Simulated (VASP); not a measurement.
Here is a VASP 6.6.1 calculation.

Contents of POSCAR:

```
AsP
1.0
    3.6051746517      0.0000000000      0.0000000000
   -1.8025873258      3.1221728334      0.0000000000
    0.0000000000      0.0000000000     26.2827734898
P As
1 1
Direct
    0.3333333333      0.6666666667      0.3230007257
    0.6666666667      0.3333333333      0.3710427226
```

INCAR.step1

```
  PREC = Accurate
  ENCUT = 400
  EDIFF = 1E-5
  ISMEAR = 0
  SIGMA = 0.01
  LREAL = F
  LASPH = T
  NELM = 120
  ALGO = Normal
  ISIF = 2
  LWAVE = T
  LDIPOL = T
  IDIPOL = 3
  DIPOL = 0.5 0.5 0.347
  NBANDS = 12
  GGA = PE
  GGA_COMPAT = F
  NELMDL = -8
```

File INCAR.step2:

```
  PREC = Accurate
  ENCUT = 400
  EDIFF = 1E-6
  ISMEAR = 0
  SIGMA = 0.01
  LREAL = F
  LASPH = T
  NELM = 120
  ALGO = Normal
  ISIF = 2
  LWAVE = F
  LCHARG = T
  LDIPOL = T
  IDIPOL = 3
  DIPOL = 0.5 0.5 0.347
  GGA = PE
  LHFCALC = T
  HFSCREEN = 0.2079
  PRECFOCK = Normal
  LELF = T
  LVHAR = T
  LVACPOTAV = T
  NBANDS = 12
  ISTART = 1
  GGA_COMPAT = F
```

The input KPOINTS:

```
Automatic mesh
0
Gamma
  6 6 1
```

Potentials or basis: VASP PAW PBE potentials, release 64 (P, As).

Run with:

```bash
$ cat potpaw_PBE.64/P/POTCAR potpaw_PBE.64/As/POTCAR > POTCAR
$ cp INCAR.step1 INCAR
$ mpirun -np 1 vasp_std > vasp.out
$ cp INCAR.step2 INCAR
$ mpirun -np 1 vasp_std > vasp.out
```

Problem. Predict the band gap on the k mesh.

Solution. 2.31 eV (least direct gap 2.49 eV).

Problem. What does it give for the largest force?

Solution. 0.172 eV/Å.

Forces on the atoms (eV/Å):
```
P    0.000  0.000  0.172
As   0.000  0.000 -0.172
```

Caveat: the cell differs from its parent crystal (strain +5.0%); the PAW data sets were made with another functional, which shifts forces and pressure a little.

Run time: the HSE06 single point behind this (2 atoms in its input) took 21 min on one MPI rank of Intel Xeon 8259CL. The host was shared, so the time is rough.
